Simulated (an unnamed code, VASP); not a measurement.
Two plane-wave programs on BOsF6

```
F Os B
1.0
     4.60055    0.00000    0.00000
    -2.30028    3.98419    0.00000
    -2.30028    1.32806    4.16715
F Os B
6 1 1
Direct
  0.36321 0.93027 0.22132
  0.06973 0.21162 0.22132
  0.78838 0.63679 0.22132
  0.63679 0.06973 0.77868
  0.93027 0.78838 0.77868
  0.21162 0.36321 0.77868
  0.50000 0.50000 0.50000
  0.00000 0.00000 0.00000
```

Alike in both runs: functional r2SCAN; k mesh 5 × 5 × 5; occupations methfessel-paxton of order 1, width 0.0329 eV; no spin polarisation.

The unnamed code relaxed the structure, and its values are those at the end. VASP's run is a single point on that final structure, the one shown.

|  | VASP | unnamed code |
| --- | --- | --- |
| version | VASP 6.6.1 | unnamed code |
| potentials or method | VASP PAW PBE potentials, release 64 (F, Os_sv_GW, B) | PAW plane waves |
| plane-wave cutoff (eV) | 770 | 500 |
| valence electrons in the cell | 61 | 61 |

```csv
,VASP,unnamed code,unnamed code less VASP
gap on the k mesh at the Fermi level (eV),none,none,-
pressure (GPa),0.2,0.0,-0.18
rms of the force components (eV/Å),0.009,0.000,-0.0084
```

VASP's potentials were made for PBE, not for r2SCAN. A gap of «none» marks a metal or a gap that the smearing closes. The functional is the same, so the differences come from potentials, cutoffs and numerics. The unnamed code's warnings: structure snapped to symmetry.

Spin-orbit coupling is off throughout.

Time and hardware:

|  | unnamed code | VASP |
| --- | --- | --- |
| wall time | 81 s | not given |
| run on | 1 thread | 1 core |
| processor | Intel Xeon 6975P-C (Granite Rapids) | Intel Xeon Platinum 8488C (Sapphire Rapids) |
| launch command | `dft run input.yaml --threads 1 --pin off --max-ram 2560MiB --backend cpu --events-out ev --progress --plain --runs-dir out` | `mpirun -np 1 vasp_std > vasp.out` |

Each run was timed once on a shared host, so it is rough. The unnamed code's time covers its whole relaxation, of 10 steps. The unnamed code was a development build. These times show the scale of the cost.
